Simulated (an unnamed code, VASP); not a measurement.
**AlB2As3: VASP beside the unnamed code**

File INCAR:

```
SYSTEM = AlB2As3
PREC = Accurate
ENCUT = 600
EDIFF = 1E-6
ISMEAR = 0
SIGMA = 0.1
LREAL = .FALSE.
LASPH = .TRUE.
NELM = 100
ALGO = Normal
ISIF = 3
LWAVE = .FALSE.
LCHARG = .FALSE.
GGA = PE
IBRION = 2
NSW = 90
EDIFFG = -0.04
```

KPOINTS

```
Automatic mesh
0
G
  6 6 2
  0 0 0
```

File POSCAR:

```
AlB2As3
1.0
    3.6625378400      0.0000000000      0.0000000000
   -1.8312689200      3.1718508100      0.0000000000
    0.0000000000      0.0000000000      9.0349815600
Al B As
1 2 3
Direct
    0.0000000000      0.0000000000      0.0000000000
    0.3333333300      0.6666666700      0.6686666600
    0.6666666700      0.3333333300      0.3313333400
    0.3333333300      0.6666666700      0.1657571800
    0.6666666700      0.3333333300      0.8342428200
    0.0000000000      0.0000000000      0.5000000000
```

Input for the unnamed code:

```yaml
crystal:
  lattice:
    - [3.66253784, 0.0, 0.0]
    - [-1.83126892, 3.17185081, 0.0]
    - [0.0, 0.0, 9.03498156]
  atoms:
    - { symbol: Al, position: [0.0, 0.0, 0.0] }
    - { symbol: B, position: [0.33333333, 0.66666667, 0.66866666] }
    - { symbol: B, position: [0.66666667, 0.33333333, 0.33133334] }
    - { symbol: As, position: [0.33333333, 0.66666667, 0.16575718] }
    - { symbol: As, position: [0.66666667, 0.33333333, 0.83424282] }
    - { symbol: As, position: [0.0, 0.0, 0.5] }
basis:
  ecutwfc: 420
kpoints:
  mp_grid: { grid: [6, 6, 2] }
hamiltonian:
  xc: pbe
scf:
  occupations: { method: gaussian, width: 0.1 }
  lower_state_search: "off"
output:
  forces: true
  stress: true
  eigenvalues: true
relax:
  adjacent_minimum: "off"
  f_tol: 0.04
  max_steps: 70
  cell: { stress_tol: 0.4 }
```

Change from the starting cell: species swapped into the InSn2Te3 type (P-3m1, No. 164).

Alike in both runs: task relaxation of cell and atoms; functional PBE; k mesh 6 × 6 × 2; occupations gaussian, width 0.1 eV; no spin polarisation.

```csv
,VASP,unnamed code
version,VASP 6.6.1,unnamed code
potentials or method,"VASP PAW PBE potentials, release 64 (Al, B, As)","scalar-relativistic, plane waves, PAW"
plane-wave cutoff (eV),600,420
valence electrons in the cell,24,54
```

The unnamed code gave:

| Quantity | Value |
| --- | --- |
| gap on the k mesh at the Fermi level, each at its own relaxed structure (eV) | none |
| relaxed volume (Å³/atom) | 14.80 |
| relaxed length of the cell vector where the two differ most in proportion (Å) | 9.262 |

Question: Which values does VASP return?

Answer: gap on the k mesh at the Fermi level, each at its own relaxed structure (eV): none; relaxed volume (Å³/atom): 14.83; relaxed length of the cell vector where the two differ most in proportion (Å): 9.269.

A gap of «none» marks a metal or a gap that the smearing closes. VASP's potentials hold 24 valence electrons a cell and the unnamed code's 54, so a difference there can come from the potentials and not from the codes.

Noted on VASP's run: the volume moved by over 15 %.

Run times:

- unnamed code: 30 s of wall time on 1 thread of an Arm Neoverse V1, started by `dft run input.yaml --threads 1 --pin off --max-ram 2560MiB --backend cpu --events-out ev --progress --plain --runs-dir out`.

Each time is that of a single run on a shared host, so it is rough. The unnamed code's time covers its whole relaxation, of 8 steps. The unnamed code was a development build. These times show the scale of the cost.
